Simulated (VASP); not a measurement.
# AlRu (Pm-3m) in VASP: notebook

The runs below take AlRu through vibrations by perturbation theory, with LDA.

All numbers are computed with VASP 6.6.1; they aren't measurements. Logs are shortened: lines on timing, memory, paths and dates and some standing lists are left out, and cuts for length are marked.

## (1) The cell of the first run

Symmetry: Pm-3m, No. 221, cubic system. Conventional cell: a = 2.936 Å, b = 2.936 Å, c = 2.936 Å, α = 90.00°, β = 90.00°, γ = 90.00°. Within 3.4 Å of Al (site symmetry m-3m) lie 8 Ru at 2.54 Å and 6 Al at 2.94 Å. Ru (site symmetry m-3m) has 8 Al at 2.54 Å and 6 Ru at 2.94 Å within 3.4 Å.

## (2) Vibrations by perturbation theory, LDA (12.65 Å³/atom)

Contents of INCAR:

```
PREC     = Accurate       # precision mode
ENCUT    = 520            # plane-wave cutoff, eV
EDIFF    = 1E-8           # SCF threshold, eV
ISMEAR   = -1             # smearing method
SIGMA    = 0.15           # smearing width, eV
LREAL    = False          # projectors in reciprocal space
LASPH    = True           # aspherical terms in the spheres
NELM     = 80             # most SCF steps
ALGO     = Normal         # electronic algorithm
ISIF     = 2              # what is computed and relaxed
LWAVE    = False          # write WAVECAR
LCHARG   = False          # write CHGCAR
GGA      = CA             # functional
IBRION   = 8              # ionic algorithm
NSW      = 1              # ionic steps
```

Contents of KPOINTS:

```
Automatic mesh
0
Gamma
  14 14 14
```

Contents of POSCAR:

```
AlRu
1.0
    2.9358193035      0.0000000000      0.0000000000
    0.0000000000      2.9358193035      0.0000000000
    0.0000000000      0.0000000000      2.9358193035
Al Ru
1 1
Direct
    0.0000000000      0.0000000000      0.0000000000
    0.5000000000      0.5000000000      0.5000000000
```

Potentials or basis: VASP PAW LDA potentials, release 64 (Al, Ru_pv).

The run is started by

```bash
$ cat potpaw_LDA.64/Al/POTCAR potpaw_LDA.64/Ru_pv/POTCAR > POTCAR
$ mpirun -np 1 vasp_std > vasp.out
```

OUTCAR:

```text
PREC = Accurate
   ENCUT = 520
   EDIFF = 1E-8
   ISMEAR = -1
   LREAL = False
   LASPH = True
   NELM = 80
   ISIF = 2
   GGA = CA
   IBRION = 8
   NSW = 1

 ion  position               nearest neighbor table
   1  0.000  0.000  0.000-   2 2.54   2 2.54   2 2.54   2 2.54   2 2.54   2 2.54   2 2.54   2 2.54

   2  0.500  0.500  0.500-   1 2.54   1 2.54   1 2.54   1 2.54   1 2.54   1 2.54   1 2.54   1 2.54

  LATTYP: Found a simple cubic cell.
 ALAT       =     2.9358193035

  Lattice vectors:

 A1 = (   2.9358193035,   0.0000000000,   0.0000000000)
 A2 = (   0.0000000000,   2.9358193035,   0.0000000000)
 A3 = (   0.0000000000,   0.0000000000,   2.9358193035)

Analysis of symmetry for initial positions (statically):
=====================================================================
 Subroutine PRICEL returns:
 Original cell was already a primitive cell.

 Routine SETGRP: Setting up the symmetry group for a
 simple cubic supercell.

 Subroutine GETGRP returns: Found 48 space group operations
 (whereof 48 operations were pure point group operations)
 out of a pool of 48 trial point group operations.

The static configuration has the point symmetry O_h .

Analysis of symmetry for dynamics (positions and initial velocities):
=====================================================================
 Subroutine PRICEL returns:
 Original cell was already a primitive cell.

 Routine SETGRP: Setting up the symmetry group for a
 simple cubic supercell.

 Subroutine GETGRP returns: Found 48 space group operations
 (whereof 48 operations were pure point group operations)
 out of a pool of 48 trial point group operations.

The dynamic configuration has the point symmetry O_h .

 Subroutine INISYM returns: Found 48 space group operations
 (whereof 48 operations are pure point group operations),
 and found     1 'primitive' translations

----------------------------------------------------------------------------------------

                                     Primitive cell

  volume of cell :      25.3039

  direct lattice vectors                    reciprocal lattice vectors
     2.935819304  0.000000000  0.000000000     0.340620419  0.000000000  0.000000000
     0.000000000  2.935819304  0.000000000     0.000000000  0.340620419  0.000000000
     0.000000000  0.000000000  2.935819304     0.000000000  0.000000000  0.340620419

  length of vectors
     2.935819304  2.935819304  2.935819304     0.340620419  0.340620419  0.340620419

  position of ions in fractional coordinates (direct lattice)
     0.000000000  0.000000000  0.000000000
     0.500000000  0.500000000  0.500000000

  ion indices of the primitive-cell ions
   primitive index   ion index
                 1           1
                 2           2

----------------------------------------------------------------------------------------

 KPOINTS: Automatic mesh

Automatic generation of k-mesh.
 Grid dimensions read from file:
 generate k-points for:   14   14   14

 Generating k-lattice:

  Cartesian coordinates                     Fractional coordinates (reciprocal lattice)
     0.024330030  0.000000000  0.000000000     0.071428571  0.000000000  0.000000000
     0.000000000  0.024330030  0.000000000     0.000000000  0.071428571  0.000000000
     0.000000000  0.000000000  0.024330030     0.000000000  0.000000000  0.071428571

  Length of vectors
     0.024330030  0.024330030  0.024330030

[... 84 lines left out ...]
 non-spin polarized calculation
  energy-cutoff  :      520.00
  volume of cell :       25.30
 maximum number of plane-waves:       707
 NGX is ok and might be reduce to    24

--------------------------------------- Ionic step        1  -------------------------------------------

 number of electron      17.0000002 magnetization

 Free energy of the ion-electron system (eV)
  ---------------------------------------------------
  ext. energy  EPLUGINS =         0.00000000
  ---------------------------------------------------
  free energy    TOTEN  =       -16.22588688 eV

  energy without entropy =      -16.11902580  energy(sigma->0) =      -16.17245634

 E-fermi :  11.3678     XC(G=0): -13.0851

 val. band max:       11.3551984872   @ k =   0.3571   0.1429   0.0000
 cond. band min:      11.3821926005   @ k =   0.0714   0.0714   0.0000
 fundamental gap:      0.0269941133
 Fermi energy:        11.3677848028

 k-point     1 :       0.0000    0.0000    0.0000
  band No.  band energies     occupation
      1     -30.2486      2.00000
      2     -30.2486      2.00000
      3     -30.2486      2.00000
      4       1.3423      2.00000
      5       7.4247      2.00000
      6       7.4247      2.00000
      7      11.5410      0.47927
      8      11.5410      0.47927
      9      11.5410      0.47926
     10      17.6360      0.00000
     11      17.6360      0.00000
     12      17.6360      0.00000
[... 331 lines left out ...]
 k-point    24 :       0.3571    0.2143    0.0000
  band No.  band energies     occupation
      1     -30.4508      2.00000
      2     -30.3300      2.00000
      3     -30.2213      2.00000
      4       4.3008      2.00000
      5       7.1665      2.00000
      6       8.5697      2.00000
      7       9.5921      1.99999
      8      10.0455      1.99970
      9      10.9663      1.87126
     10      14.1756      0.00000
     11      18.0341      0.00000
     12      20.4316      0.00000

 [... further k-points ...]

------------------------ aborting loop because EDIFF is reached ----------------------------------------

  FORCE on cell =-STRESS in cart. coord.  units (eV):
  Direction    XX          YY          ZZ          XY          YZ          ZX
  --------------------------------------------------------------------------------------
  -------------------------------------------------------------------------------------
  Total        0.8713829      0.8713829      0.8713829     -0.0000000     -0.0000000      0.0000000
  in kB       55.1736425     55.1736425     55.1736425     -0.0000000     -0.0000000      0.0000000
  external PRESSURE =      55.1736425 kB  Pullay stress =       0.0000000 kB

 VOLUME and BASIS-vectors are now :
 -----------------------------------------------------------------------------
  energy-cutoff  :      520.00
  volume of cell :       25.30
      direct lattice vectors                 reciprocal lattice vectors
     2.935819304  0.000000000  0.000000000     0.340620419  0.000000000  0.000000000
     0.000000000  2.935819304  0.000000000     0.000000000  0.340620419  0.000000000
     0.000000000  0.000000000  2.935819304     0.000000000  0.000000000  0.340620419

 POSITION                                       TOTAL-FORCE (eV/Angst)
 -----------------------------------------------------------------------------------
      0.00000      0.00000      0.00000         0.000000      0.000000      0.000000
      1.46791      1.46791      1.46791         0.000000      0.000000      0.000000
 -----------------------------------------------------------------------------------
    total drift:                                0.000000     -0.000000     -0.000000

  FREE ENERGIE OF THE ION-ELECTRON SYSTEM (eV)
  ---------------------------------------------------
  free  energy   TOTEN  =       -16.2258868804 eV

  energy  without entropy=      -16.1190257981  energy(sigma->0) =      -16.17245634

[... ionic steps 2 to 3 ...]

--------------------------------------- Ionic step        4  -------------------------------------------

------------------------ aborting loop because EDIFF is reached ----------------------------------------

[... ionic steps 5 to 6 ...]

--------------------------------------- Ionic step        7  -------------------------------------------

 Free energy of the ion-electron system (eV)
  ---------------------------------------------------
  ---------------------------------------------------
  free energy    TOTEN  =        -0.63980786 eV

  energy without entropy =       -0.63980786

------------------------ aborting loop because EDIFF is reached ----------------------------------------

 INTERNAL STRAIN TENSOR  FOR ION    2  DIRECTION 1   (eV/Angst):
 -----------------------------------------------------------------------------
     0.05720  0.00000 -0.00000
     0.00000 -0.00641  0.00000
    -0.00000  0.00000 -0.00641

 INTERNAL STRAIN TENSOR FOR ION    2 for displacements in x,y,z  (eV/Angst):
          X           Y           Z          XY          YZ          ZX
  --------------------------------------------------------------------------------
  x     0.00000     0.00000     0.00000     0.00000     0.00000     0.00000
  y     0.00000     0.00000     0.00000     0.00000     0.00000     0.00000
  z     0.00000     0.00000     0.00000     0.00000     0.00000     0.00000

 SECOND DERIVATIVES (NOT SYMMETRIZED)
 ------------------------------------
               1X          1Y          1Z          2X          2Y          2Z
  1X    -9.026127    0.000000   -0.000000    9.026127   -0.000000    0.000000
  1Y     0.000000   -9.026127   -0.000000   -0.000000    9.026127    0.000000
  1Z    -0.000000    0.000000   -9.026127    0.000000   -0.000000    9.026127
  2X     9.039024    0.000000    0.000000   -9.039024   -0.000000   -0.000000
  2Y    -0.000000    9.039024    0.000000    0.000000   -9.039024   -0.000000
  2Z     0.000000    0.000000    9.039024   -0.000000   -0.000000   -9.039024

 Eigenvectors and eigenvalues of the dynamical matrix
 ----------------------------------------------------

   1 f  =   10.179306 THz    63.958465 2PiTHz  339.545097 cm-1    42.098208 meV
             X         Y         Z           dx          dy          dz
      0.000000  0.000000  0.000000     0.888289    0.000000   -0.000000
      1.467910  1.467910  1.467910    -0.459285   -0.000000    0.000000
[... 21 lines left out ...]
   6 f/i=    0.002965 THz     0.018629 2PiTHz    0.098900 cm-1     0.012262 meV
             X         Y         Z           dx          dy          dz
      0.000000  0.000000  0.000000    -0.248988   -0.376157    0.086336
      1.467910  1.467910  1.467910    -0.481560   -0.727513    0.166979

--------------------------------------------------------------------------------------------------------

 ELASTIC MODULI CONTR FROM IONIC RELAXATION (kBar)
 Direction    XX          YY          ZZ          XY          YZ          ZX
 --------------------------------------------------------------------------------
 XX           0.0000      0.0000      0.0000      0.0000      0.0000      0.0000
 YY           0.0000      0.0000      0.0000      0.0000      0.0000      0.0000
 ZZ           0.0000      0.0000      0.0000      0.0000      0.0000      0.0000
 XY           0.0000      0.0000      0.0000      0.0000      0.0000      0.0000
 YZ           0.0000      0.0000      0.0000      0.0000      0.0000      0.0000
 ZX           0.0000      0.0000      0.0000      0.0000      0.0000      0.0000
 --------------------------------------------------------------------------------
```

Wall time 69 s (1 thread of Intel Xeon 6975P-C (Granite Rapids), shared host); peak memory 0.34 GiB.

Results:

* Highest phonon frequency at Γ: 340 cm⁻¹

Phonon frequencies in cm⁻¹ (negative: imaginary):
```tsv
q point	frequencies
(0.000, 0.000, 0.000)	0 0 0 340 340 340
```

Caveat: the cell stands under pressure or tension, which shifts response properties.

## (3) Vibrations by perturbation theory, LDA

This run uses another cell than the first one, of 12.91 Å³/atom.

Contents of INCAR:

```
PREC = Accurate
ENCUT = 520
EDIFF = 1E-8
ISMEAR = -1
SIGMA = 0.15
LREAL = F
LASPH = T
NELM = 80
ALGO = Normal
ISIF = 2
LWAVE = F
LCHARG = T
GGA = CA
IBRION = 8
NSW = 1
```

Contents of KPOINTS:

```
regular mesh
0
Gamma
  14 14 14
```

Contents of POSCAR:

```
AlRu
1.0
    2.9556565221      0.0000000000      0.0000000000
    0.0000000000      2.9556565221      0.0000000000
    0.0000000000      0.0000000000      2.9556565221
Al Ru
1 1
Direct
    0.0000000000      0.0000000000      0.0000000000
    0.5000000000      0.5000000000      0.5000000000
```

Potentials or basis: VASP PAW LDA potentials, release 64 (Al, Ru_pv).

The run is started by

```bash
$ cat potpaw_LDA.64/Al/POTCAR potpaw_LDA.64/Ru_pv/POTCAR > POTCAR
$ mpirun -np 1 vasp_std > vasp.out
```

OUTCAR:

```text
PREC = Accurate
   ENCUT = 520
   EDIFF = 1E-8
   ISMEAR = -1
   LREAL = F
   LASPH = T
   NELM = 80
   ISIF = 2
   GGA = CA
   IBRION = 8
   NSW = 1

 ion  position               nearest neighbor table
   1  0.000  0.000  0.000-   2 2.56   2 2.56   2 2.56   2 2.56   2 2.56   2 2.56   2 2.56   2 2.56

   2  0.500  0.500  0.500-   1 2.56   1 2.56   1 2.56   1 2.56   1 2.56   1 2.56   1 2.56   1 2.56

  LATTYP: Found a simple cubic cell.
 ALAT       =     2.9556565221

  Lattice vectors:

 A1 = (   2.9556565221,   0.0000000000,   0.0000000000)
 A2 = (   0.0000000000,   2.9556565221,   0.0000000000)
 A3 = (   0.0000000000,   0.0000000000,   2.9556565221)

Analysis of symmetry for initial positions (statically):
=====================================================================
 Subroutine PRICEL returns:
 Original cell was already a primitive cell.

 Routine SETGRP: Setting up the symmetry group for a
 simple cubic supercell.

 Subroutine GETGRP returns: Found 48 space group operations
 (whereof 48 operations were pure point group operations)
 out of a pool of 48 trial point group operations.

The static configuration has the point symmetry O_h .

Analysis of symmetry for dynamics (positions and initial velocities):
=====================================================================
 Subroutine PRICEL returns:
 Original cell was already a primitive cell.

 Routine SETGRP: Setting up the symmetry group for a
 simple cubic supercell.

 Subroutine GETGRP returns: Found 48 space group operations
[... 545 lines left out ...]
 -----------------------------------------------------------------------------------
    total drift:                                0.000000     -0.000000     -0.000000

  FREE ENERGIE OF THE ION-ELECTRON SYSTEM (eV)
  ---------------------------------------------------
  free  energy   TOTEN  =       -16.2358644761 eV

  energy  without entropy=      -16.1262858282  energy(sigma->0) =      -16.18107515

[... ionic steps 2 to 3 ...]

--------------------------------------- Ionic step        4  -------------------------------------------

------------------------ aborting loop because EDIFF is reached ----------------------------------------

[... ionic steps 5 to 6 ...]

--------------------------------------- Ionic step        7  -------------------------------------------

 Free energy of the ion-electron system (eV)
  ---------------------------------------------------
  ---------------------------------------------------
  free energy    TOTEN  =        -0.64072661 eV

  energy without entropy =       -0.64072661

------------------------ aborting loop because EDIFF is reached ----------------------------------------

 INTERNAL STRAIN TENSOR  FOR ION    2  DIRECTION 1   (eV/Angst):
 -----------------------------------------------------------------------------
     0.05579  0.00000  0.00000
     0.00000 -0.00587  0.00000
     0.00000  0.00000 -0.00587

 INTERNAL STRAIN TENSOR FOR ION    2 for displacements in x,y,z  (eV/Angst):
          X           Y           Z          XY          YZ          ZX
  --------------------------------------------------------------------------------
  x     0.00000     0.00000     0.00000     0.00000     0.00000     0.00000
  y     0.00000     0.00000     0.00000     0.00000     0.00000     0.00000
  z     0.00000     0.00000     0.00000     0.00000     0.00000     0.00000

 SECOND DERIVATIVES (NOT SYMMETRIZED)
 ------------------------------------
               1X          1Y          1Z          2X          2Y          2Z
  1X    -8.341742   -0.000000    0.000000    8.341742    0.000000   -0.000000
  1Y    -0.000000   -8.341742    0.000000    0.000000    8.341742   -0.000000
  1Z    -0.000000    0.000000   -8.341742    0.000000   -0.000000    8.341742
  2X     8.332594    0.000000    0.000000   -8.332594   -0.000000   -0.000000
  2Y     0.000000    8.332594    0.000000   -0.000000   -8.332594   -0.000000
  2Z     0.000000    0.000000    8.332594   -0.000000   -0.000000   -8.332594

 Eigenvectors and eigenvalues of the dynamical matrix
 ----------------------------------------------------

   1 f  =    9.783185 THz    61.469564 2PiTHz  326.331925 cm-1    40.459984 meV
             X         Y         Z           dx          dy          dz
      0.000000  0.000000  0.000000     0.000000   -0.000000   -0.888525
      1.477828  1.477828  1.477828     0.000000   -0.000000    0.458828
[... 21 lines left out ...]
   6 f/i=    0.002188 THz     0.013749 2PiTHz    0.072992 cm-1     0.009050 meV
             X         Y         Z           dx          dy          dz
      0.000000  0.000000  0.000000     0.350662    0.294468   -0.029113
      1.477828  1.477828  1.477828     0.679061    0.570241   -0.056378

--------------------------------------------------------------------------------------------------------

 ELASTIC MODULI CONTR FROM IONIC RELAXATION (kBar)
 Direction    XX          YY          ZZ          XY          YZ          ZX
 --------------------------------------------------------------------------------
 XX           0.0000      0.0000      0.0000      0.0000      0.0000      0.0000
 YY           0.0000      0.0000      0.0000      0.0000      0.0000      0.0000
 ZZ           0.0000      0.0000      0.0000      0.0000      0.0000      0.0000
 XY           0.0000      0.0000      0.0000      0.0000      0.0000      0.0000
 YZ           0.0000      0.0000      0.0000      0.0000      0.0000      0.0000
 ZX           0.0000      0.0000      0.0000      0.0000      0.0000      0.0000
 --------------------------------------------------------------------------------
```

stdout:

```text
POSCAR found type information on POSCAR AlRu
 POSCAR found :  2 types and       2 ions
 scaLAPACK will be used
 LDA part: xc-table for (Slater(with rela. corr.)+CA(PZ))
 , standard interpolation
 POSCAR, INCAR and KPOINTS ok, starting setup
 FFT: planning ... GRIDC
 FFT: planning ... GRID_SOFT
 FFT: planning ... GRID
 WAVECAR not read
 entering main loop
 Linear response reoptimize wavefunctions to high precision
 Linear response DOF=           2
 Linear response progress:
 first order change of Fermi-energy  -0.20250E-03
 force on displaced ion       1 direction 1 :  -8.342  -0.000   0.000
 Linear response progress:
 first order change of Fermi-energy   0.21153E-02
 force on displaced ion       2 direction 1 :  -8.333   0.000  -0.000
 Linear response finished
```

Run time: 68 s. Hardware: 1 thread of Intel Xeon 6975P-C (Granite Rapids), shared host; peak memory 0.35 GiB.

What came out:

| Quantity | Value |
| --- | --- |
| Highest phonon frequency at Γ | 326 cm⁻¹ |

Phonon frequencies in cm⁻¹ (negative: imaginary):
```tsv
q point	frequencies
(0.000, 0.000, 0.000)	0 0 0 326 326 326
```
